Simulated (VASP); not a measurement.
# CuB16As16 (a cell with a defect) in VASP: single point with HSE06

Aim: the single point of CuB16As16 (a cell with a defect) with HSE06.

All numbers are computed with VASP 6.6.1; they aren't measurements. Logs are shortened: lines on timing, memory, paths and dates and some standing lists are left out, and cuts for length are marked.

### 1 The cell of the first run

The cell holds a defect, 33 atoms: a = 8.330 Å, b = 8.330 Å, c = 8.330 Å, α = 109.47°, β = 109.47°, γ = 109.47°.

### 2 Single point, HSE06, collinear spin

Contents of POSCAR:

```
CuB16As16
1.0
   -4.8093418000      4.8093418000     -4.8093418000
    4.8093418000      4.8093418000      4.8093418000
    4.8093418000     -4.8093418000     -4.8093418000
B As Cu
16 16 1
Direct
    0.0013553700      0.0011877000      0.7508939200
    0.0194116000      0.2692271800      0.5189339700
    0.0014164600      0.5011858300      0.2509069000
   -0.0167070100      0.7511392400      0.0008735700
    0.2513639900      0.0011702800      0.5008748500
    0.2513559400      0.2511900500      0.2509226700
    0.2502269600      0.5000884300      0.0009070300
    0.2503449700      0.7512277500      0.7498126000
    0.5013495400      0.0022901700      0.2519630900
    0.5013747000      0.2333158000      0.0009027600
    0.5013925300      0.5001107000      0.7497402300
    0.5014251000      0.7512149600      0.4827294400
    0.7524676200      0.0023022900      0.0008935700
    0.7514154100      0.2511773000      0.7508778600
    0.7514011400      0.5011859900      0.5008893300
    0.7525330000      0.7512466700      0.2520271700
   -0.0011847900      0.0023590100      0.0009170600
    0.0039423800      0.2537380100      0.7546103300
    0.0039767000      0.5049445800      0.5034718600
   -0.0011769400      0.7511641900      0.2520536500
    0.2502337700     -0.0024649500      0.7497640900
    0.2550880900      0.2537229400      0.5034461500
    0.2502332500      0.5000219400      0.2471921900
    0.2301989100      0.7511151000      0.0009066300
    0.5013879600      0.0023799400      0.4983111700
    0.5013526600      0.2486551800      0.2520243000
    0.5013710400      0.4803862600      0.0009015900
    0.5014413700      0.7511685700      0.7296436400
    0.7725352300      0.0223047600      0.2720460900
    0.7525248300      0.2486724700      0.0008902400
    0.7476597200      0.4999676100      0.7496837900
    0.7525914700      0.7511897500      0.4983355100
    0.5013710800      0.7516360100      0.0007665600
```

Contents of INCAR.step1:

```
SYSTEM = CuB16As16
PREC = Accurate
ENCUT = 520
EDIFF = 1E-5
ISMEAR = -1
SIGMA = 0.01
LREAL = Auto
LASPH = .TRUE.
NELM = 200
ALGO = Normal
ISIF = 2
LWAVE = .TRUE.
LCHARG = .FALSE.
ISPIN = 2
MAGMOM = 0 0.07 0 0.07 0 0 0 0 0 0.07 0 0.07 0 0 0 0 0 0 0 0 0 0 0 0.02 0 0 0.02 0.02 0.02 0 0 0 0.08
LORBIT = 11
NUPDOWN = 1.0
LMAXMIX = 4
NBANDS = 96
GGA = PE
GGA_COMPAT = .FALSE.
```

Contents of INCAR.step2:

```
SYSTEM = CuB16As16
PREC = Accurate
ENCUT = 520
EDIFF = 1E-6
ISMEAR = -1
SIGMA = 0.01
LREAL = Auto
LASPH = .TRUE.
NELM = 200
ALGO = Normal
ISIF = 2
LWAVE = .FALSE.
LCHARG = .FALSE.
ISPIN = 2
MAGMOM = 0 0.07 0 0.07 0 0 0 0 0 0.07 0 0.07 0 0 0 0 0 0 0 0 0 0 0 0.02 0 0 0.02 0.02 0.02 0 0 0 0.08
LORBIT = 11
NUPDOWN = 1.0
LMAXMIX = 4
GGA = PE
LHFCALC = .TRUE.
HFSCREEN = 0.2079
PRECFOCK = Fast
NBANDS = 96
ISTART = 1
GGA_COMPAT = .FALSE.
```

Contents of KPOINTS:

```
Automatic mesh
0
Gamma
  1 1 1
  0.25 0.25 0.25
```

Potentials or basis: VASP PAW PBE potentials, release 64 (B, As, Cu).

The run is started by

```console
$ cat potpaw_PBE.64/B/POTCAR potpaw_PBE.64/As/POTCAR potpaw_PBE.64/Cu/POTCAR > POTCAR
$ cp INCAR.step1 INCAR
$ mpirun -np 1 vasp_std > vasp.out
$ cp INCAR.step2 INCAR
$ mpirun -np 1 vasp_std > vasp.out
```

OUTCAR:

```text
SYSTEM = CuB16As16
   PREC = Accurate
   ENCUT = 520
   EDIFF = 1E-6
   ISMEAR = -1
   LREAL = Auto
   LASPH = .TRUE.
   NELM = 200
   ISIF = 2
   ISPIN = 2
   LORBIT = 11
   NUPDOWN = 1.0
   GGA = PE
   LHFCALC = .TRUE.
   HFSCREEN = 0.2079
   PRECFOCK = Fast
   ISTART = 1

 ion  position               nearest neighbor table
   1  0.001  0.001  0.751-  32 2.09  18 2.09  21 2.09  17 2.09
   2  0.019  0.269  0.519-  18 2.05  22 2.05  19 2.05  29 2.06
   3  0.001  0.501  0.251-  23 2.09  19 2.09  20 2.09  30 2.09
   4  0.983  0.751  0.001-  20 2.05  31 2.05  17 2.05  24 2.06
   5  0.251  0.001  0.501-  22 2.09  20 2.09  25 2.09  21 2.09
   6  0.251  0.251  0.251-  22 2.09  23 2.09  17 2.09  26 2.09
   7  0.250  0.500  0.001-  23 2.05  18 2.05  27 2.15  24 2.15  33 2.42
   8  0.250  0.751  0.750-  19 2.05  21 2.05  28 2.15  24 2.15  33 2.41
   9  0.501  0.002  0.252-  25 2.05  26 2.05  24 2.15  29 2.15  33 2.41
  10  0.501  0.233  0.001-  26 2.05  21 2.05  30 2.05  27 2.06
  11  0.501  0.500  0.750-  22 2.05  31 2.05  27 2.15  28 2.15  33 2.42
  12  0.501  0.751  0.483-  32 2.05  23 2.05  25 2.05  28 2.06
  13  0.752  0.002  0.001-  17 2.05  30 2.05  29 2.15  28 2.15  33 2.41
  14  0.751  0.251  0.751-  18 2.09  31 2.09  25 2.09  30 2.09
  15  0.751  0.501  0.501-  31 2.09  32 2.09  19 2.09  26 2.09
  16  0.753  0.751  0.252-  32 2.05  20 2.05  27 2.15  29 2.15  33 2.42
  17  0.999  0.002  0.001-  13 2.05   4 2.05   6 2.09   1 2.09
  18  0.004  0.254  0.755-   7 2.05   2 2.05  14 2.09   1 2.09
  19  0.004  0.505  0.503-   8 2.05   2 2.05   3 2.09  15 2.09
  20  0.999  0.751  0.252-  16 2.05   4 2.05   5 2.09   3 2.09
  21  0.250  0.998  0.750-   8 2.05  10 2.05   1 2.09   5 2.09
  22  0.255  0.254  0.503-  11 2.05   2 2.05   6 2.09   5 2.09
  23  0.250  0.500  0.247-   7 2.05  12 2.05   3 2.09   6 2.09
  24  0.230  0.751  0.001-   4 2.06   7 2.15   9 2.15   8 2.15  33 2.26
  25  0.501  0.002  0.498-   9 2.05  12 2.05  14 2.09   5 2.09
  26  0.501  0.249  0.252-   9 2.05  10 2.05   6 2.09  15 2.09
  27  0.501  0.480  0.001-  10 2.06   7 2.15  16 2.15  11 2.15  33 2.26
  28  0.501  0.751  0.730-  12 2.06  11 2.15  13 2.15   8 2.15  33 2.26
  29  0.773  0.022  0.272-   2 2.06  16 2.15  13 2.15   9 2.15  33 2.26
  30  0.753  0.249  0.001-  13 2.05  10 2.05   3 2.09  14 2.09
  31  0.748  0.500  0.750-  11 2.05   4 2.05  14 2.09  15 2.09
  32  0.753  0.751  0.498-  16 2.05  12 2.05   1 2.09  15 2.09
  33  0.501  0.752  0.001-  28 2.26  29 2.26  24 2.26  27 2.26   8 2.41  13 2.41   9 2.41  11 2.42
                            16 2.42   7 2.42

  LATTYP: Found a body centered cubic cell.
 ALAT       =     9.6186836000

  Lattice vectors:

 A1 = (  -4.8093418000,   4.8093418000,  -4.8093418000)
 A2 = (   4.8093418000,   4.8093418000,   4.8093418000)
 A3 = (   4.8093418000,  -4.8093418000,  -4.8093418000)

Analysis of symmetry for initial positions (statically):
=====================================================================
 Subroutine PRICEL returns:
 Original cell was already a primitive cell.

[... 232 lines left out ...]
 cond. band min:       8.4695918288   @ k =   0.2500   0.2500   0.2500
 fundamental gap:      0.6188882664
 Fermi energy:         8.0992529346

 spin component 1

 k-point     1 :       0.2500    0.2500    0.2500
  band No.  band energies     occupation
      1     -10.1041      1.00000
      2      -9.9932      1.00000
      3      -9.9931      1.00000
      4      -9.9916      1.00000
      5      -7.6597      1.00000
      6      -7.6596      1.00000
[... 73 lines left out ...]
     80       8.8840      0.00000
     81       8.8841      0.00000
 Fermi energy:         5.1262859172

 spin component 2

 k-point     1 :       0.2500    0.2500    0.2500
  band No.  band energies     occupation
      1     -10.0275      1.00000
      2      -9.9588      1.00000
      3      -9.9587      1.00000
      4      -9.9573      1.00000
      5      -7.5896      1.00000
      6      -7.5893      1.00000
[... 73 lines left out ...]
     80       8.9115      0.00000
     81       8.9117      0.00000
 [bands above 81 left out]

------------------------ aborting loop because EDIFF is reached ----------------------------------------

  FORCE on cell =-STRESS in cart. coord.  units (eV):
  Direction    XX          YY          ZZ          XY          YZ          ZX
  --------------------------------------------------------------------------------------
  -------------------------------------------------------------------------------------
  Total        2.7293976      2.7390248      2.7292419     -0.0999271      0.0244462     -0.0238735
  in kB        9.8278940      9.8625594      9.8273335     -0.3598130      0.0880247     -0.0859626
  external PRESSURE =       9.8392623 kB  Pullay stress =       0.0000000 kB

 VOLUME and BASIS-vectors are now :
 -----------------------------------------------------------------------------
  energy-cutoff  :      520.00
  volume of cell :      444.96
      direct lattice vectors                 reciprocal lattice vectors
    -4.809341800  4.809341800 -4.809341800     0.000000000  0.103964330 -0.103964330
     4.809341800  4.809341800  4.809341800     0.103964330  0.103964330  0.000000000
     4.809341800 -4.809341800 -4.809341800     0.103964330  0.000000000 -0.103964330

 POSITION                                       TOTAL-FORCE (eV/Angst)
 -----------------------------------------------------------------------------------
      3.61050     -3.59908     -3.61211        -0.000062      0.002175     -0.004106
      3.69718     -1.10757     -1.29428        -0.008266     -0.007674      0.007678
      3.61026      1.21049      1.19686         0.002017     -0.000155      0.001481
     -1.11231      8.33728     -1.12071        -0.006495      0.009378     -0.007771
      1.20561     -1.19435     -3.61215         0.001384      0.002085     -0.002327
      1.20598      1.21014     -1.20757        -0.002568      0.003221     -0.000763
[... 25 lines left out ...]
      2.38992      4.83553     -2.40341         0.003191      0.001054      0.013501
      1.20730      6.02245      1.19992        -0.001267     -0.001173      0.000081
 -----------------------------------------------------------------------------------
    total drift:                                0.009990      0.017119     -0.014870

  FREE ENERGIE OF THE ION-ELECTRON SYSTEM (eV)
  ---------------------------------------------------
  free  energy   TOTEN  =      -208.0705918609 eV

  energy  without entropy=     -208.0705918609  energy(sigma->0) =     -208.07059186

 total charge

# of ion       s       p       d       tot
------------------------------------------
    1        0.639   1.162   0.000   1.801
    2        0.659   1.199   0.000   1.858
    3        0.639   1.162   0.000   1.801
    4        0.659   1.199   0.000   1.858
    5        0.639   1.162   0.000   1.801
    6        0.639   1.162   0.000   1.801
[... 25 lines left out ...]
   32        1.178   1.705   0.094   2.977
   33        0.514   0.498   9.396  10.408
--------------------------------------------------
tot         29.713  46.290  10.951  86.953

 magnetization (x)

# of ion       s       p       d       tot
------------------------------------------
    1       -0.000   0.002   0.000   0.002
    2        0.022   0.044   0.000   0.065
    3       -0.000   0.002   0.000   0.002
    4        0.022   0.044   0.000   0.065
    5       -0.000   0.002   0.000   0.002
    6       -0.000   0.002   0.000   0.002
[... 25 lines left out ...]
   32        0.001  -0.002   0.003   0.002
   33        0.140   0.006  -0.009   0.137
--------------------------------------------------
tot          0.309   0.144   0.081   0.534
```

OUTCAR.step1:

```text
SYSTEM = CuB16As16
   PREC = Accurate
   ENCUT = 520
   EDIFF = 1E-5
   ISMEAR = -1
   LREAL = Auto
   LASPH = .TRUE.
   NELM = 200
   ISIF = 2
   ISPIN = 2
   LORBIT = 11
[... 555 lines left out ...]
--------------------------------------------------
tot         29.471  45.952  10.788  86.211

 magnetization (x)

# of ion       s       p       d       tot
------------------------------------------
    1       -0.000   0.003   0.000   0.002
    2        0.020   0.043   0.000   0.063
    3       -0.000   0.003   0.000   0.002
    4        0.020   0.043   0.000   0.063
    5       -0.000   0.003   0.000   0.002
    6       -0.000   0.003   0.000   0.002
[... 25 lines left out ...]
   32        0.001  -0.001   0.003   0.002
   33        0.129   0.006  -0.006   0.128
--------------------------------------------------
tot          0.293   0.165   0.079   0.538
```

OSZICAR.step1:

```text
N       E                     dE             d eps       ncg     rms          rms(c)
DAV:   1     0.798193782223E+03    0.79819E+03   -0.55752E+04   384   0.131E+03
DAV:   2    -0.774527166378E+02   -0.87565E+03   -0.80734E+03   424   0.281E+02
DAV:   3    -0.185271694394E+03   -0.10782E+03   -0.10346E+03   496   0.987E+01
DAV:   4    -0.190258015575E+03   -0.49863E+01   -0.49126E+01   520   0.221E+01
DAV:   5    -0.190379589535E+03   -0.12157E+00   -0.12115E+00   512   0.281E+00    0.240E+01
DAV:   6    -0.183544024154E+03    0.68356E+01   -0.73596E+01   600   0.969E+01    0.161E+01
DAV:   7    -0.178147802769E+03    0.53962E+01   -0.35256E+01   600   0.674E+01    0.707E+00
DAV:   8    -0.178711046253E+03   -0.56324E+00   -0.90741E+00   624   0.157E+01    0.480E+00
DAV:   9    -0.178661110744E+03    0.49936E-01   -0.41624E+00   528   0.338E+01    0.330E+00
DAV:  10    -0.178429484876E+03    0.23163E+00   -0.91148E-01   528   0.166E+01    0.931E-01
DAV:  11    -0.178430025483E+03   -0.54061E-03   -0.18720E-01   640   0.435E+00    0.219E-01
DAV:  12    -0.178432252055E+03   -0.22266E-02   -0.25675E-02   592   0.154E+00    0.173E-01
DAV:  13    -0.178432660906E+03   -0.40885E-03   -0.23576E-03   616   0.663E-01    0.590E-02
DAV:  14    -0.178432848575E+03   -0.18767E-03   -0.83411E-04   608   0.290E-01    0.413E-02
DAV:  15    -0.178432846312E+03    0.22636E-05   -0.15423E-04   568   0.938E-02    0.229E-02
DAV:  16    -0.178432840481E+03    0.58307E-05   -0.13825E-05   256   0.501E-02
   1 F= -.17843284E+03 E0= -.17843284E+03  d E =-.134539E-11  mag=     1.0000
```

Run time: 12 min. Hardware: 1 thread of Intel Xeon 6975P-C (Granite Rapids), shared host; peak memory 0.98 GiB.

Results:

| Quantity | Value |
| --- | --- |
| Free energy | -208.0706 eV |
| Pressure | 1.0 GPa |
| Largest force | 0.234 eV/Å |
| Net moment | 1.00 μB per cell |
| Site moments | B +0.00, +0.07, -0.01 (each value once); As +0.00, +0.03 (each value once); Cu +0.14 μB |
| Valence electrons inside the program's atomic spheres | B 1.80, 1.86, 1.79 (each value once); As 2.98, 2.96 (each value once); Cu 10.41 |

Forces in eV/Å, atoms in the order of the input:
```
B    0.000  0.002 -0.004
B   -0.008 -0.008  0.008
B    0.002  0.000  0.001
B   -0.006  0.009 -0.008
B    0.001  0.002 -0.002
B   -0.003  0.003 -0.001
B    0.000 -0.086 -0.001
B    0.001  0.000  0.087
B    0.086  0.000  0.000
B    0.011  0.012  0.012
B   -0.087  0.000  0.000
B    0.010 -0.012 -0.010
B   -0.001  0.085  0.001
B    0.002 -0.002  0.001
B    0.000  0.001  0.000
B    0.000 -0.001 -0.085
As  -0.006 -0.010 -0.002
As   0.002  0.008 -0.001
As  -0.001 -0.002 -0.010
As  -0.005  0.005  0.009
As   0.001  0.001 -0.010
As   0.012  0.000  0.001
As  -0.001  0.010  0.003
As  -0.130  0.135 -0.130
As  -0.011 -0.001 -0.002
As  -0.011  0.005  0.001
As   0.126  0.128  0.127
As   0.134 -0.139 -0.130
As  -0.133 -0.138  0.134
As   0.001 -0.011  0.000
As   0.013  0.003 -0.003
As   0.003  0.001  0.014
Cu  -0.001 -0.001  0.000
```

Caveat: the k points lie up to 0.92 Å⁻¹ apart, too coarse for converged energies, forces and pressures; the PAW data sets were made with another functional, which shifts forces and pressure a little; the total moment is fixed, so each spin has its own Fermi level and the state may be an excited one.
